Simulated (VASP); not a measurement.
# TiO2 in VASP: a series of runs, part 2 of 2

VASP 6.6.1. The steps go on from the part before.

## Step 4: Single point, r2SCAN (biaxial xy strain -1.2%)

POSCAR reads:

```
TiO2
1.0
    4.5430629079      0.0000000000      0.0000000000
    0.0000000000      4.5430629079      0.0000000000
    0.0000000000      0.0000000000      2.9535015015
Ti O
2 4
Direct
    0.0000000000      0.0000000000      0.0000000000
    0.5000000000      0.5000000000      0.5000000000
    0.3039072806      0.3039072806      0.0000000000
    0.1960927194      0.8039072806      0.5000000000
    0.6960927194      0.6960927194      0.0000000000
    0.8039072806      0.1960927194      0.5000000000
```

INCAR.step1 reads:

```
ALGO = Normal ; EDIFF = 1E-4
ENCUT = 520 ; GGA = PE
ISMEAR = 0 ; LASPH = True
LCHARG = False ; LREAL = False
LWAVE = True ; NBANDS = 33
NELM = 100 ; PREC = Accurate
SIGMA = 0.01
```

INCAR.step2 reads:

```
ALGO = Normal ; EDIFF = 1E-6
ENCUT = 520 ; ISIF = 2
ISMEAR = 0 ; ISTART = 1
LASPH = True ; LCHARG = True
LELF = True ; LMIXTAU = True
LREAL = False ; LVHAR = True
LWAVE = False ; METAGGA = R2SCAN
NBANDS = 33 ; NELM = 100
PREC = Accurate ; SIGMA = 0.01
```

KPOINTS reads:

```
k-points
0
Gamma
  6 6 8
```

Potentials or basis: VASP PAW PBE potentials, release 64 (Ti_sv, O).

Run with:

```console
> cat potpaw_PBE.64/Ti_sv/POTCAR potpaw_PBE.64/O/POTCAR > POTCAR
> cp INCAR.step1 INCAR
> mpirun -np 1 vasp_std > vasp.out
> cp INCAR.step2 INCAR
> mpirun -np 1 vasp_std > vasp.out
```

OUTCAR:

```text
EDIFF = 1E-6
   ENCUT = 520
   ISIF = 2
   ISMEAR = 0
   ISTART = 1
   LASPH = True
   LREAL = False
   METAGGA = R2SCAN
   NELM = 100
   PREC = Accurate

 ion  position               nearest neighbor table
   1  0.000  0.000  0.000-   4 1.94   6 1.94   4 1.94   6 1.94   5 1.95   3 1.95
   2  0.500  0.500  0.500-   3 1.94   5 1.94   3 1.94   5 1.94   4 1.95   6 1.95
   3  0.304  0.304  0.000-   2 1.94   2 1.94   1 1.95
   4  0.196  0.804  0.500-   1 1.94   1 1.94   2 1.95
   5  0.696  0.696  0.000-   2 1.94   2 1.94   1 1.95
   6  0.804  0.196  0.500-   1 1.94   1 1.94   2 1.95

  LATTYP: Found a simple tetragonal cell.
 ALAT       =     4.5430629079
 C/A-ratio  =     0.6501123936

  Lattice vectors:

 A1 = (   4.5430629079,   0.0000000000,   0.0000000000)
 A2 = (   0.0000000000,   4.5430629079,   0.0000000000)
 A3 = (   0.0000000000,   0.0000000000,   2.9535015015)

Analysis of symmetry for initial positions (statically):
=====================================================================
[... 184 lines left out ...]

 val. band max:        4.8380018981   @ k =   0.0000   0.0000   0.0000
 cond. band min:       7.0884227556   @ k =   0.0000   0.0000   0.0000
 fundamental gap:      2.2504208575
 Fermi energy:         4.9060267266

 k-point     1 :       0.0000    0.0000    0.0000
  band No.  band energies     occupation
      1     -54.2688      2.00000
      2     -54.2480      2.00000
      3     -29.5615      2.00000
      4     -29.5615      2.00000
      5     -29.3655      2.00000
      6     -29.3655      2.00000
[... 853 lines left out ...]
     32      10.4283      0.00000
     33      12.0261      0.00000

 [... further k-points ...]

------------------------ aborting loop because EDIFF is reached ----------------------------------------

  FORCE on cell =-STRESS in cart. coord.  units (eV):
  Direction    XX          YY          ZZ          XY          YZ          ZX
  --------------------------------------------------------------------------------------
  -------------------------------------------------------------------------------------
  Total        2.7722208      2.7722208      2.2641716      0.0000000      0.0000000      0.0000000
  in kB       72.8624380     72.8624380     59.5093536      0.0000000      0.0000000      0.0000000
  external PRESSURE =      68.4114099 kB  Pullay stress =       0.0000000 kB

 VOLUME and BASIS-vectors are now :
 -----------------------------------------------------------------------------
  energy-cutoff  :      520.00
  volume of cell :       60.96
      direct lattice vectors                 reciprocal lattice vectors
     4.543062908  0.000000000  0.000000000     0.220115816  0.000000000  0.000000000
     0.000000000  4.543062908  0.000000000     0.000000000  0.220115816  0.000000000
     0.000000000  0.000000000  2.953501501     0.000000000  0.000000000  0.338581172

 POSITION                                       TOTAL-FORCE (eV/Angst)
 -----------------------------------------------------------------------------------
      0.00000      0.00000      0.00000        -0.000000      0.000000      0.000000
      2.27153      2.27153      1.47675        -0.000000      0.000000      0.000000
      1.38067      1.38067      0.00000        -0.018976     -0.018976     -0.000000
      0.89086      3.65220      1.47675         0.018976     -0.018976     -0.000000
      3.16239      3.16239      0.00000         0.018976      0.018976      0.000000
      3.65220      0.89086      1.47675        -0.018976      0.018976      0.000000
 -----------------------------------------------------------------------------------
    total drift:                                0.000000      0.000000      0.000000

  FREE ENERGIE OF THE ION-ELECTRON SYSTEM (eV)
  ---------------------------------------------------
  free  energy   TOTEN  =       -69.7552422430 eV

  energy  without entropy=      -69.7552422430  energy(sigma->0) =      -69.75524224
```

OUTCAR.step1:

```text
EDIFF = 1E-4
   ENCUT = 520
   GGA = PE
   ISMEAR = 0
[... 1104 lines left out ...]
      1.38067      1.38067      0.00000        -0.047939     -0.047939     -0.000000
      0.89086      3.65220      1.47675         0.047939     -0.047939      0.000000
      3.16239      3.16239      0.00000         0.047939      0.047939      0.000000
      3.65220      0.89086      1.47675        -0.047939      0.047939      0.000000
 -----------------------------------------------------------------------------------
    total drift:                                0.000000      0.000000      0.000000

  FREE ENERGIE OF THE ION-ELECTRON SYSTEM (eV)
  ---------------------------------------------------
  free  energy   TOTEN  =       -53.5635769415 eV

  energy  without entropy=      -53.5635769415  energy(sigma->0) =      -53.56357694
```

OSZICAR.step1:

```text
N       E                     dE             d eps       ncg     rms          rms(c)
DAV:   1     0.656803592056E+03    0.65680E+03   -0.24333E+04  3308   0.173E+03
DAV:   2     0.256750502408E+02   -0.63113E+03   -0.58241E+03  3569   0.516E+02
DAV:   3    -0.660505923426E+02   -0.91726E+02   -0.89935E+02  4470   0.189E+02
DAV:   4    -0.707344512364E+02   -0.46839E+01   -0.46720E+01  4766   0.407E+01
DAV:   5    -0.708997577697E+02   -0.16531E+00   -0.16528E+00  4377   0.632E+00    0.322E+01
DAV:   6    -0.537569560967E+02    0.17143E+02   -0.73565E+01  4337   0.895E+01    0.107E+01
DAV:   7    -0.537842187790E+02   -0.27263E-01   -0.12557E+01  4163   0.316E+01    0.940E+00
DAV:   8    -0.536441882954E+02    0.14003E+00   -0.43248E-01  4154   0.557E+00    0.700E+00
DAV:   9    -0.536678891026E+02   -0.23701E-01   -0.98448E-01  4162   0.117E+01    0.297E+00
DAV:  10    -0.535738025003E+02    0.94087E-01   -0.44758E-01  4084   0.706E+00    0.950E-01
DAV:  11    -0.535645591416E+02    0.92434E-02   -0.27189E-02  4391   0.121E+00    0.410E-01
DAV:  12    -0.535638211441E+02    0.73800E-03   -0.53407E-03  3696   0.587E-01    0.121E-01
DAV:  13    -0.535635749168E+02    0.24623E-03   -0.67314E-04  4048   0.276E-01    0.240E-02
DAV:  14    -0.535635769415E+02   -0.20248E-05   -0.40627E-05  2057   0.614E-02
   1 F= -.53563577E+02 E0= -.53563577E+02  d E =-.934393-163
```

Wall time 2.9 min (1 thread of Intel Xeon Platinum 8488C (Sapphire Rapids), shared host); peak memory 0.22 GiB.

What came out:

```yaml
Free_energy: -69.7552 eV
Pressure: 6.8 GPa
Largest_force: 0.027 eV/Å
Band_gap_on_the_k_mesh: 2.25 eV
```

Forces in eV/Å, atoms in the order of the input:
```
Ti   0.000  0.000  0.000
Ti   0.000  0.000  0.000
O   -0.019 -0.019  0.000
O    0.019 -0.019  0.000
O    0.019  0.019  0.000
O   -0.019  0.019  0.000
```

Caveat: the cell differs from its parent crystal (biaxial xy strain -1.2%); the cell stands under pressure; the PAW data sets were made with another functional, which shifts forces and pressure a little. A k mesh can miss the band edges.

## Step 5: Single point, PBE (uniaxial y strain -2.7%)

INCAR reads:

```
SYSTEM = TiO2
ALGO = Normal
EDIFF = 1E-7
ENCUT = 520
GGA = PE
ISIF = 2
ISMEAR = -1
LASPH = .TRUE.
LCHARG = .FALSE.
LREAL = .FALSE.
LWAVE = .FALSE.
NBANDS = 33
NELM = 60
PREC = Accurate
SIGMA = 0.02
```

KPOINTS reads:

```
k-points
0
G
  6 6 8
  0 0 0
```

POSCAR reads:

```
TiO2
1.0
    4.5968460062      0.0000000000      0.0000000000
    0.0000000000      4.4708924256      0.0000000000
    0.0000000000      0.0000000000      2.9535015015
Ti O
2 4
Direct
    0.0000000000      0.0000000000      0.0000000000
    0.5000000000      0.5000000000      0.5000000000
    0.3116782419      0.2957659696      0.0000000000
    0.1883217581      0.7957659696      0.5000000000
    0.6883217581      0.7042340304      0.0000000000
    0.8116782419      0.2042340304      0.5000000000
```

Run with:

```console
> cat potpaw_PBE.64/Ti_sv/POTCAR potpaw_PBE.64/O/POTCAR > POTCAR
> mpirun -np 1 vasp_std > vasp.out
```

Wall time 87 s (1 thread of Intel Xeon Platinum 8488C (Sapphire Rapids), shared host); peak memory 0.25 GiB.

It converged, with:

```
Free energy            : -53.5402 eV
Pressure               : 12.2 GPa
Largest force          : 0.072 eV/Å
Band gap on the k mesh : 1.92 eV (least direct gap 1.93 eV)
```

Forces in eV/Å, atoms in the order of the input:
```
Ti   0.000  0.000  0.000
Ti   0.000  0.000  0.000
O   -0.039 -0.061  0.000
O    0.039 -0.061  0.000
O    0.039  0.061  0.000
O   -0.039  0.061  0.000
```

Stress tensor (GPa, compression positive):
```
12.05  0.00  0.00
 0.00 13.81  0.00
 0.00  0.00 10.66
```

Levels at points of the mesh, in eV from the valence-band top:
| k point | band 20 | band 21 | band 22 | band 23 | band 24 | band 25 | band 26 | band 27 | band 28 | band 29 |
| --- | --- | --- | --- | --- | --- | --- | --- | --- | --- | --- |
| (0.00, 0.00, 0.00) | -2.08 | -0.72 | -0.47 | -0.38 | 0.00 | 1.93 | 2.23 | 2.43 | 2.52 | 2.56 |
| (0.50, 0.00, 0.00) | -3.13 | -1.74 | -1.74 | -0.75 | -0.75 | 2.61 | 2.61 | 3.13 | 3.13 | 3.65 |
| (0.00, 0.50, 0.00) | -3.09 | -1.72 | -1.72 | -0.73 | -0.73 | 2.63 | 2.63 | 3.12 | 3.12 | 3.65 |
| (0.50, 0.50, 0.00) | -2.22 | -1.36 | -1.36 | -1.06 | -1.06 | 1.96 | 1.96 | 2.57 | 2.57 | 3.93 |
| (0.00, 0.00, 0.50) | -2.73 | -2.52 | -2.52 | -1.41 | -1.41 | 3.09 | 3.09 | 3.20 | 3.20 | 3.79 |
| (0.50, 0.00, 0.50) | -2.42 | -2.03 | -2.03 | -1.18 | -1.18 | 1.92 | 1.92 | 3.23 | 3.23 | 4.09 |
| (0.00, 0.50, 0.50) | -2.40 | -2.10 | -2.10 | -0.95 | -0.95 | 2.01 | 2.01 | 3.23 | 3.23 | 3.98 |
| (0.50, 0.50, 0.50) | -2.70 | -1.33 | -1.33 | -0.65 | -0.65 | 2.69 | 2.69 | 3.25 | 3.25 | 3.30 |

Caveat: the cell differs from its parent crystal (uniaxial y strain -2.7%); the cell stands under pressure.

## Step 6: Single point, r2SCAN

This run uses another cell than the first one, of 10.40 Å³/atom.

POSCAR reads:

```
TiO2
1.0
    4.5968460062      0.0000000000      0.0000000000
    0.0000000000      4.5968460062      0.0000000000
    0.0000000000      0.0000000000      2.9535015015
Ti O
2 4
Direct
    0.0000000000      0.0000000000      0.0000000000
    0.5000000000      0.5000000000      0.5000000000
    0.3046430012      0.3046430012      0.0000000000
    0.1953569988      0.8046430012      0.5000000000
    0.6953569988      0.6953569988      0.0000000000
    0.8046430012      0.1953569988      0.5000000000
```

INCAR.step1 reads:

```
PREC = Accurate
ENCUT = 520
ISMEAR = 0
SIGMA = 0.01
LREAL = False
LASPH = True
NELM = 60
NBANDS = 33
GGA = PE
ALGO = Normal
EDIFF = 1E-4
LWAVE = True
LCHARG = False
```

INCAR.step2 reads:

```
PREC = Accurate
ENCUT = 520
EDIFF = 1E-7
ISMEAR = 0
SIGMA = 0.01
LREAL = False
LASPH = True
NELM = 60
ALGO = Normal
ISIF = 2
LWAVE = False
LCHARG = False
METAGGA = R2SCAN
LMIXTAU = True
NBANDS = 33
ISTART = 1
```

KPOINTS reads:

```
Automatic mesh
0
Gamma
  6 6 8
```

Potentials or basis: VASP PAW PBE potentials, release 64 (Ti_sv, O).

Run with:

```console
> cat potpaw_PBE.64/Ti_sv/POTCAR potpaw_PBE.64/O/POTCAR > POTCAR
> cp INCAR.step1 INCAR
> mpirun -np 1 vasp_std > vasp.out
> cp INCAR.step2 INCAR
> mpirun -np 1 vasp_std > vasp.out
```

Wall time 3.3 min (1 thread of Intel Xeon Platinum 8488C (Sapphire Rapids), shared host); peak memory 0.23 GiB.

The run converged. Its results:

```yaml
Free_energy: -69.7942 eV
Pressure: 1.3 GPa
Largest_force: 0.038 eV/Å
Band_gap_on_the_k_mesh: 2.23 eV
```

Forces in eV/Å, atoms in the order of the input:
```
Ti   0.000  0.000  0.000
Ti   0.000  0.000  0.000
O   -0.027 -0.027  0.000
O    0.027 -0.027  0.000
O    0.027  0.027  0.000
O   -0.027  0.027  0.000
```

Stress tensor (GPa, compression positive):
```
1.03 0.00 0.00
0.00 1.03 0.00
0.00 0.00 1.76
```

Levels at points of the mesh, in eV from the valence-band top:
```tsv
k point	band 22	band 23	band 24	band 25	band 26	band 27
(0.00, 0.00, 0.00)	-0.49	-0.49	0.00	2.23	2.55	2.79
(0.50, 0.00, 0.00)	-1.70	-0.77	-0.77	2.92	2.92	3.41
(0.50, 0.50, 0.00)	-1.38	-1.13	-1.13	2.27	2.27	2.90
(0.00, 0.00, 0.50)	-2.40	-1.48	-1.48	3.33	3.33	3.59
(0.50, 0.00, 0.50)	-2.08	-1.09	-1.09	2.29	2.29	3.62
(0.50, 0.50, 0.50)	-1.31	-0.72	-0.72	2.97	2.97	3.60
```

Caveat: the PAW data sets were made with another functional, which shifts forces and pressure a little. r2SCAN opens gaps a little over a GGA but as a rule still falls short of measured ones.

## Step 7: Single point, r2SCAN (uniaxial y strain -2.7%)

POSCAR reads:

```
TiO2
1.0
    4.5968460062      0.0000000000      0.0000000000
    0.0000000000      4.4708924256      0.0000000000
    0.0000000000      0.0000000000      2.9535015015
Ti O
2 4
Direct
    0.0000000000      0.0000000000      0.0000000000
    0.5000000000      0.5000000000      0.5000000000
    0.3116782419      0.2957659696      0.0000000000
    0.1883217581      0.7957659696      0.5000000000
    0.6883217581      0.7042340304      0.0000000000
    0.8116782419      0.2042340304      0.5000000000
```

INCAR.step1 reads:

```
  ALGO = Normal
  EDIFF = 1E-4
  ENCUT = 520
  GGA = PE
  ISMEAR = 0
  LASPH = T
  LCHARG = F
  LREAL = F
  LWAVE = T
  NBANDS = 33
  NELM = 60
  PREC = Accurate
  SIGMA = 0.01
```

INCAR.step2 reads:

```
  ALGO = Normal
  EDIFF = 1E-6
  ENCUT = 520
  ISIF = 2
  ISMEAR = 0
  ISTART = 1
  LASPH = T
  LCHARG = T
  LELF = T
  LMIXTAU = T
  LREAL = F
  LVHAR = T
  LWAVE = F
  METAGGA = R2SCAN
  NBANDS = 33
  NELM = 60
  PREC = Accurate
  SIGMA = 0.01
```

KPOINTS reads:

```
k-points
0
Gamma
  6 6 8
```

Run with:

```console
> cat potpaw_PBE.64/Ti_sv/POTCAR potpaw_PBE.64/O/POTCAR > POTCAR
> cp INCAR.step1 INCAR
> mpirun -np 1 vasp_std > vasp.out
> cp INCAR.step2 INCAR
> mpirun -np 1 vasp_std > vasp.out
```

Run time: 4.7 min. Hardware: 1 thread of Intel Xeon Platinum 8488C (Sapphire Rapids), shared host; peak memory 0.26 GiB.

The run converged. Its results:

```
Free energy            : -69.7377 eV
Pressure               : 7.7 GPa
Largest force          : 0.030 eV/Å
Band gap on the k mesh : 2.31 eV
```

Forces in eV/Å, atoms in the order of the input:
```
Ti   0.000  0.000  0.000
Ti   0.000  0.000  0.000
O   -0.016 -0.025  0.000
O    0.016 -0.025  0.000
O    0.016  0.025  0.000
O   -0.016  0.025  0.000
```

Stress tensor (GPa, compression positive):
```
7.26 0.00 0.00
0.00 9.25 0.00
0.00 0.00 6.48
```

Levels at points of the mesh, in eV from the valence-band top:
```csv
k point,band 21,band 22,band 23,band 24,band 25,band 26,band 27,band 28
"(0.00, 0.00, 0.00)",-0.78,-0.51,-0.42,0.00,2.31,2.63,2.83,2.92
"(0.50, 0.00, 0.00)",-1.80,-1.80,-0.78,-0.78,3.00,3.00,3.53,3.53
"(0.00, 0.50, 0.00)",-1.79,-1.79,-0.76,-0.76,3.02,3.02,3.52,3.52
"(0.50, 0.50, 0.00)",-1.44,-1.44,-1.12,-1.12,2.34,2.34,2.96,2.96
"(0.00, 0.00, 0.50)",-2.55,-2.55,-1.46,-1.46,3.47,3.47,3.63,3.63
"(0.50, 0.00, 0.50)",-2.06,-2.06,-1.24,-1.24,2.32,2.32,3.66,3.66
"(0.00, 0.50, 0.50)",-2.14,-2.14,-1.00,-1.00,2.41,2.41,3.66,3.66
"(0.50, 0.50, 0.50)",-1.36,-1.36,-0.69,-0.69,3.08,3.08,3.68,3.68
```

Caveat: the cell differs from its parent crystal (uniaxial y strain -2.7%); the cell stands under pressure; the PAW data sets were made with another functional, which shifts forces and pressure a little.

## Step 8: Overview

```csv
level,cell,smearing,gap on the mesh (eV),pressure (GPa),largest force (eV/Å)
PBE,"a = 4.543, b = 4.543, c = 2.954 Å, 6 atoms, atomic positions A",fermi-dirac 0.02 eV,1.87,11.4,0.07
PBE,"a = 4.597, b = 4.597, c = 2.954 Å, 6 atoms, atomic positions B",fermi-dirac 0.02 eV,1.86,5.9,0.08
r2SCAN,"a = 4.543, b = 4.543, c = 2.954 Å, 6 atoms, atomic positions A",gaussian 0.01 eV,2.25,6.8,0.03
PBE,"a = 4.597, b = 4.471, c = 2.954 Å, 6 atoms, atomic positions C",fermi-dirac 0.02 eV,1.92,12.2,0.07
r2SCAN,"a = 4.597, b = 4.597, c = 2.954 Å, 6 atoms, atomic positions B",gaussian 0.01 eV,2.23,1.3,0.04
r2SCAN,"a = 4.597, b = 4.471, c = 2.954 Å, 6 atoms, atomic positions C",gaussian 0.01 eV,2.31,7.7,0.03
```

Alike in all rows: task single point; potentials or basis VASP PAW PBE potentials, release 64 (Ti_sv, O); no spin polarisation; k mesh 6 × 6 × 8; cutoff (eV) 520.

Caveats: the cell stands under pressure (at least some runs); the PAW data sets were made with another functional, which shifts forces and pressure a little (at least some runs).

Total energies depend on the potentials used, so only differences within one code and one set of settings carry meaning.
